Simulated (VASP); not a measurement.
# Y (Im-3m) in VASP: a series of runs, part 2 of 2

VASP 6.6.1. The steps go on from the part before.

### 3 Single point, r2SCAN (33.12 Å³/atom)

This run uses another cell than the first one, of 33.12 Å³/atom.

POSCAR reads:

```
Y
1.0
   -2.0231010150      2.0231010150      2.0231010150
    2.0231010150     -2.0231010150      2.0231010150
    2.0231010150      2.0231010150     -2.0231010150
Y
1
Direct
    0.0000000000      0.0000000000      0.0000000000
```

INCAR.step1 reads:

```
PREC     = Accurate       # precision mode
ENCUT    = 550            # plane-wave cutoff, eV
ISMEAR   = 0              # smearing method
SIGMA    = 0.05           # smearing width, eV
LREAL    = F              # projectors in reciprocal space
LASPH    = T              # aspherical terms in the spheres
NELM     = 120            # most SCF steps
NBANDS   = 12             # bands
GGA      = PE             # functional
ALGO     = Normal         # electronic algorithm
EDIFF    = 1E-5           # SCF threshold, eV
LWAVE    = T              # write WAVECAR
LCHARG   = F              # write CHGCAR
GGA_COMPAT= F
```

INCAR.step2 reads:

```
PREC     = Accurate       # precision mode
ENCUT    = 550            # plane-wave cutoff, eV
EDIFF    = 1E-6           # SCF threshold, eV
ISMEAR   = 0              # smearing method
SIGMA    = 0.05           # smearing width, eV
LREAL    = F              # projectors in reciprocal space
LASPH    = T              # aspherical terms in the spheres
NELM     = 120            # most SCF steps
ALGO     = Normal         # electronic algorithm
ISIF     = 2              # what is computed and relaxed
LWAVE    = F              # write WAVECAR
LCHARG   = F              # write CHGCAR
METAGGA  = R2SCAN         # meta-GGA
LMIXTAU  = T            
NBANDS   = 12             # bands
ISTART   = 1            
GGA_COMPAT= F
```

KPOINTS reads:

```
regular mesh
0
Gamma
  14 14 14
```

Potentials or basis: VASP PAW PBE potentials, release 64 (Y_sv).

Launch:

```
> cat potpaw_PBE.64/Y_sv/POTCAR > POTCAR
> cp INCAR.step1 INCAR
> mpirun -np 1 vasp_std > vasp.out
> cp INCAR.step2 INCAR
> mpirun -np 1 vasp_std > vasp.out
```

OUTCAR:

```text
PREC = Accurate
   ENCUT = 550
   EDIFF = 1E-6
   ISMEAR = 0
   LREAL = F
   LASPH = T
   NELM = 120
   ISIF = 2
   METAGGA = R2SCAN
   ISTART = 1

 ion  position               nearest neighbor table
   1  0.000  0.000  0.000-

  LATTYP: Found a body centered cubic cell.
 ALAT       =     4.0462020300

  Lattice vectors:

 A1 = (  -2.0231010150,   2.0231010150,   2.0231010150)
 A2 = (   2.0231010150,  -2.0231010150,   2.0231010150)
 A3 = (   2.0231010150,   2.0231010150,  -2.0231010150)

Analysis of symmetry for initial positions (statically):
=====================================================================
 Subroutine PRICEL returns:
 Original cell was already a primitive cell.

 Routine SETGRP: Setting up the symmetry group for a
 body centered cubic supercell.

 Subroutine GETGRP returns: Found 48 space group operations
 (whereof 48 operations were pure point group operations)
 out of a pool of 48 trial point group operations.

The static configuration has the point symmetry O_h .

Analysis of symmetry for dynamics (positions and initial velocities):
=====================================================================
 Subroutine PRICEL returns:
 Original cell was already a primitive cell.

 Routine SETGRP: Setting up the symmetry group for a
 body centered cubic supercell.

 Subroutine GETGRP returns: Found 48 space group operations
 (whereof 48 operations were pure point group operations)
 out of a pool of 48 trial point group operations.

The dynamic configuration has the point symmetry O_h .

 Subroutine INISYM returns: Found 48 space group operations
 (whereof 48 operations are pure point group operations),
 and found     1 'primitive' translations

----------------------------------------------------------------------------------------

                                     Primitive cell

  volume of cell :      33.1217

  direct lattice vectors                    reciprocal lattice vectors
    -2.023101015  2.023101015  2.023101015     0.000000000  0.247145346  0.247145346
     2.023101015 -2.023101015  2.023101015     0.247145346  0.000000000  0.247145346
     2.023101015  2.023101015 -2.023101015     0.247145346  0.247145346  0.000000000

  length of vectors
     3.504113747  3.504113747  3.504113747     0.349516300  0.349516300  0.349516300

  position of ions in fractional coordinates (direct lattice)
     0.000000000  0.000000000  0.000000000

  ion indices of the primitive-cell ions
   primitive index   ion index
                 1           1

----------------------------------------------------------------------------------------

 KPOINTS: regular mesh

Automatic generation of k-mesh.
 Grid dimensions read from file:
 generate k-points for:   14   14   14

 Generating k-lattice:

  Cartesian coordinates                     Fractional coordinates (reciprocal lattice)
     0.000000000  0.017653239  0.017653239     0.071428571  0.000000000  0.000000000
     0.017653239  0.000000000  0.017653239     0.000000000  0.071428571  0.000000000
     0.017653239  0.017653239  0.000000000     0.000000000  0.000000000  0.071428571

  Length of vectors
     0.024965450  0.024965450  0.024965450

  Shift w.r.t. Gamma in fractional coordinates (k-lattice)
     0.000000000  0.000000000  0.000000000

 Subroutine IBZKPT returns following result:
 ===========================================

 Found    104 irreducible k-points:

 Following reciprocal coordinates:
            Coordinates               Weight
  0.000000  0.000000  0.000000      1.000000
  0.071429  0.000000  0.000000     12.000000
  0.142857  0.000000  0.000000     12.000000
  0.214286  0.000000  0.000000     12.000000
  0.285714  0.000000  0.000000     12.000000
  0.357143  0.000000  0.000000     12.000000
[... 16 lines left out ...]
  0.285714  0.285714  0.000000     24.000000
  0.357143  0.285714 -0.000000     24.000000
 [... further k-points ...]
   k-points           NKPTS =    104   k-points in BZ     NKDIM =    104   number of bands    NBANDS=     12
   number of dos      NEDOS =    301   number of ions     NIONS =      1
   total plane-waves  NPLWV =  21952
   dimension x,y,z NGX =    28 NGY =   28 NGZ =   28
   dimension x,y,z NGXF=    56 NGYF=   56 NGZF=   56
   ions per type =               1
   NGX,Y,Z   is equivalent  to a cutoff of  13.28, 13.28, 13.28 a.u.
   NGXF,Y,Z  is equivalent  to a cutoff of  26.57, 26.57, 26.57 a.u.
 SYSTEM =  unknown system
   PREC   = accura    normal or accurate (medium, high low for compatibility)
   ISTART =      1    job   : 0-new  1-cont  2-samecut
   ICHARG =      0    charge: 1-file 2-atom 10-const
   ISPIN  =      1    spin polarized calculation?
   LNONCOLLINEAR =      F non collinear calculations
   LSORBIT =      F    spin-orbit coupling
   LASPH  =      T    aspherical Exc in radial PAW
   ENCUT  =  550.0 eV  40.42 Ry    6.36 a.u.   6.70  6.70  6.70*2*pi/ulx,y,z
   NELM   =    120;   NELMIN=  2; NELMDL=  0     # of ELM steps
   EDIFF  = 0.1E-05   stopping-criterion for ELM
   LREAL  =      F    real-space projection
   EDIFFG = 0.1E-04   stopping-criterion for IOM
   NSW    =      0    number of steps for IOM
   IBRION =     -1    ionic relax: 0-MD 1-quasi-New 2-CG
   NFREE  =      0    steps in history (QN), initial steepest desc. (CG)
   ISIF   =      2    stress and relaxation
   ISYM   =      2    0-nonsym 1-usesym 2-fastsym
   POTIM  = 0.5000    time-step for ionic-motion
   TEBEG  =    0.0;   TEEND  =   0.0 temperature during run
   PSTRESS=    0.0 pullay stress
   NELECT =      11.0000    total number of electrons
   NUPDOWN=      -1.0000    fix difference up-down
   EMIN   =  10.00;   EMAX   =-10.00  energy-range for DOS
   EFERMI =   0.00;   METHOD = LEGACY
   ISMEAR =     0;   SIGMA  =   0.05  broadening in eV -4-tet -1-fermi 0-gaus
   EFERMI_NEDOS =   21; number of points for ismear=-14 and -15
   IALGO  =     38    algorithm
   IMIX   =      4    mixing-type and parameters
     AMIX     =   0.40;   BMIX     =  1.00
     AMIX_MAG =   1.60;   BMIX_MAG =  1.00
  volume/ion in A,a.u.               =      33.12       223.52
  Fermi-wavevector in a.u.,A,eV,Ry     =   1.133709  2.142399 17.487507  1.285296
  Thomas-Fermi vector in A             =   2.270412
   LORBIT       =      0    0 simple, 1 ext, 2 COOP (PROOUT), +10 PAW based schemes
   METAGGA = R2SCAN    functional components
   LHFCALC =     F    Hartree Fock is set to
   AEXX    =    0.0000 exact exchange contribution
   IVDW    =     0    specifies the selected vdW correction
   LEPSILON=     F    determine dielectric tensor
   LRPA    =     F    only Hartree local field effects (RPA)
 non-spin polarized calculation
 Gauss-broadening in eV      SIGMA  =   0.05
  energy-cutoff  :      550.00
  volume of cell :       33.12
 maximum number of plane-waves:       982
   NGX = 13   NGY = 13   NGZ = 13

 number of electron      11.0000000 magnetization

 Free energy of the ion-electron system (eV)
  ---------------------------------------------------
  ext. energy  EPLUGINS =         0.00000000
  ---------------------------------------------------
  free energy    TOTEN  =       -20.17413688 eV

  energy without entropy =      -20.17095542  energy(sigma->0) =      -20.17254615

 E-fermi :   3.1493     XC(G=0): -10.0248

 val. band max:        3.1473547533   @ k =   0.5000   0.5000   0.1429
 cond. band min:       3.1600109104   @ k =  -0.2857   0.4286   0.0714
 fundamental gap:      0.0126561571
 Fermi energy:         3.1492931835

 k-point     1 :       0.0000    0.0000    0.0000
  band No.  band energies     occupation
      1     -41.2682      2.00000
      2     -20.3076      2.00000
      3     -20.3076      2.00000
      4     -20.3076      2.00000
      5      -1.8805      2.00000
      6       5.1240      0.00000
      7       5.1240      0.00000
      8       5.1240      0.00000
      9       6.9530      0.00000
     10       6.9530      0.00000
     11      13.8089      0.00000
     12      13.8089      0.00000
[... 331 lines left out ...]
 k-point    24 :       0.3571    0.2857   -0.0000
  band No.  band energies     occupation
      1     -41.1907      2.00000
      2     -20.7270      2.00000
      3     -20.6414      2.00000
      4     -20.3748      2.00000
      5       2.4491      2.00000
      6       3.0046      1.99996
      7       3.0495      1.99524
      8       7.1140      0.00000
      9       7.4415      0.00000
     10       9.9376      0.00000
     11      10.8506      0.00000
     12      11.8748      0.00000

 [... further k-points ...]

------------------------ aborting loop because EDIFF is reached ----------------------------------------

  FORCE on cell =-STRESS in cart. coord.  units (eV):
  Direction    XX          YY          ZZ          XY          YZ          ZX
  --------------------------------------------------------------------------------------
  -------------------------------------------------------------------------------------
  Total        0.1409222      0.1409222      0.1409222      0.0000000     -0.0000000     -0.0000000
  in kB        6.8167488      6.8167488      6.8167488      0.0000000     -0.0000000     -0.0000000
  external PRESSURE =       6.8167488 kB  Pullay stress =       0.0000000 kB

 VOLUME and BASIS-vectors are now :
 -----------------------------------------------------------------------------
  energy-cutoff  :      550.00
  volume of cell :       33.12
      direct lattice vectors                 reciprocal lattice vectors
    -2.023101015  2.023101015  2.023101015     0.000000000  0.247145346  0.247145346
     2.023101015 -2.023101015  2.023101015     0.247145346  0.000000000  0.247145346
     2.023101015  2.023101015 -2.023101015     0.247145346  0.247145346  0.000000000

 POSITION                                       TOTAL-FORCE (eV/Angst)
 -----------------------------------------------------------------------------------
      0.00000      0.00000      0.00000        -0.000000      0.000000      0.000000
 -----------------------------------------------------------------------------------
    total drift:                               -0.000000     -0.000000     -0.000000

  FREE ENERGIE OF THE ION-ELECTRON SYSTEM (eV)
  ---------------------------------------------------
  free  energy   TOTEN  =       -20.1741368828 eV

  energy  without entropy=      -20.1709554237  energy(sigma->0) =      -20.17254615
```

Run time: 2.7 min. Hardware: 1 thread of Intel Xeon 8481C, shared host; peak memory 0.22 GiB.

What came out:

```yaml
Free_energy: -20.1741 eV
Pressure: 0.7 GPa
Band_gap_on_the_k_mesh: zero (an odd number of electrons rules out a gap without spin polarisation)
```

Caveat: the PAW data sets were made with another functional, which shifts forces and pressure a little.
